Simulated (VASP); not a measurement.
Here is a VASP 6.6.1 calculation.

The input INCAR:

```
SYSTEM = K
PREC = Accurate
ENCUT = 520
EDIFF = 1E-6
ISMEAR = 0
SIGMA = 0.15
LREAL = .FALSE.
LASPH = .TRUE.
NELM = 60
ALGO = Fast
ISIF = 2
LWAVE = .FALSE.
LCHARG = .FALSE.
GGA = PS
NBANDS = 16
```

KPOINTS

```
regular mesh
0
G
  12 12 6
  0 0 0
```

POSCAR

```
K
1.0
    4.8100199806      0.0000000000      0.0000000000
   -2.4050099903      4.1655994959      0.0000000000
    0.0000000000      0.0000000000      7.8299713200
K
2
Direct
    0.3333333333      0.6666666667      0.2500000000
    0.6666666667      0.3333333333      0.7500000000
```

Potentials or basis: VASP PAW PBE potentials, release 64 (K_sv).

Launch:

```sh
$ cat potpaw_PBE.64/K_sv/POTCAR > POTCAR
$ mpirun -np 1 vasp_std > vasp.out
```

(1) Estimate the band gap on the k mesh.

(2) Estimate the pressure.

Results:

(1) zero (bands 9 and 10 overlap by 2.58 eV).

(2) -0.3 GPa.

Caveat: the cell differs from its parent crystal (strain +0.0100 x Voigt [1, 1, 0, 0, 0, 0]); the PAW data sets were made with another functional, which shifts forces and pressure a little.

Timing: the PBEsol single point behind this (2 atoms in its input) took 4.1 min of wall time on one MPI rank of AMD EPYC 7R43 (Zen 3). The host was shared, so the time is rough.
